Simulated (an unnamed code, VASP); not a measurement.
Ti5AlN6: VASP beside the unnamed code

Contents of INCAR:

```
SYSTEM = Ti5AlN6
ALGO = Normal
EDIFF = 1E-6
ENCUT = 600
GGA = PE
GGA_COMPAT = .FALSE.
ISIF = 2
ISMEAR = 0
LASPH = .TRUE.
LCHARG = .FALSE.
LREAL = .FALSE.
LWAVE = .FALSE.
NBANDS = 58
NELM = 120
PREC = Accurate
SIGMA = 0.1
```

File KPOINTS:

```
k-points
0
G
  6 6 2
  0 0 0
```

Contents of POSCAR:

```
Ti5AlN6
1.0
    2.9805092000      0.0000000000      0.0000000000
    0.0000000000      2.9805092000      0.0000000000
    0.0000000000      0.0000000000     12.7342438000
Ti Al N
5 1 6
Direct
    0.5000000000      0.5000000000      0.1701970000
    0.0000000000      0.0000000000      0.3316880000
    0.5000000000      0.5000000000      0.5000000000
    0.0000000000      0.0000000000      0.6683120000
    0.5000000000      0.5000000000      0.8298030000
    0.0000000000      0.0000000000      0.0000000000
    0.0000000000      0.0000000000      0.1598570000
    0.5000000000      0.5000000000      0.3341830000
    0.0000000000      0.0000000000      0.5000000000
    0.5000000000      0.5000000000      0.6658170000
    0.0000000000      0.0000000000      0.8401430000
    0.5000000000      0.5000000000      0.0000000000
```

Input for the unnamed code:

```yaml
crystal:
  lattice:
    - [2.9805092, 0.0, 0.0]
    - [0.0, 2.9805092, 0.0]
    - [0.0, 0.0, 12.7342438]
  atoms:
    - { symbol: Ti, position: [0.5, 0.5, 0.170197] }
    - { symbol: Ti, position: [0.0, 0.0, 0.331688] }
    - { symbol: Ti, position: [0.5, 0.5, 0.5] }
    - { symbol: Ti, position: [0.0, 0.0, 0.668312] }
    - { symbol: Ti, position: [0.5, 0.5, 0.829803] }
    - { symbol: Al, position: [0.0, 0.0, 0.0] }
    - { symbol: "N", position: [0.0, 0.0, 0.159857] }
    - { symbol: "N", position: [0.5, 0.5, 0.334183] }
    - { symbol: "N", position: [0.0, 0.0, 0.5] }
    - { symbol: "N", position: [0.5, 0.5, 0.665817] }
    - { symbol: "N", position: [0.0, 0.0, 0.840143] }
    - { symbol: "N", position: [0.5, 0.5, 0.0] }
basis:
  ecutwfc: 420
kpoints:
  mp_grid: { grid: [6, 6, 2] }
hamiltonian:
  xc: pbe
scf:
  occupations: { method: gaussian, width: 0.1 }
  lower_state_search: "off"
output:
  forces: true
  stress: true
  eigenvalues: true
```

Alike in both runs: task single point; functional PBE; k mesh 6 × 6 × 2; occupations gaussian, width 0.1 eV; no spin polarisation.

```csv
,VASP,unnamed code
version,VASP 6.6.1,unnamed code
potentials or method,"VASP PAW PBE potentials, release 64 (Ti_sv, Al, N)","scalar-relativistic, plane waves, PAW"
plane-wave cutoff (eV),600,420
valence electrons in the cell,93,93
```

The unnamed code gave:

- gap on the k mesh at the Fermi level (eV): none
- pressure (GPa): 0.0
- traceless stress, the component that is largest in VASP (GPa): -0.93
- rms of the force components (eV/Å): 0.029

Problem. Estimate VASP's values.

Solution. gap on the k mesh at the Fermi level (eV): none; pressure (GPa): 0.2; traceless stress, the component that is largest in VASP (GPa): -0.97; rms of the force components (eV/Å): 0.028.

Atom by atom the forces differ by 0.004 eV/Å (rms over components). A gap of «none» marks a metal or a gap that the smearing closes. With one functional, cell and mesh, what is left measures potentials, basis and numerics.

Cost of the runs:

- unnamed code: 3.2 s of wall time on 4 threads of an Intel Xeon Platinum 8259CL (Skylake/Cascade Lake), started by `dft run input.yaml --threads 4 --pin off --max-ram 8192MiB --backend cpu --events-out ev --progress --plain --runs-dir out`.

Each run was timed once on a host shared with other jobs, which can slow it. A time includes anything else that the run computed. The unnamed code was a development build. These times show the scale of the cost.
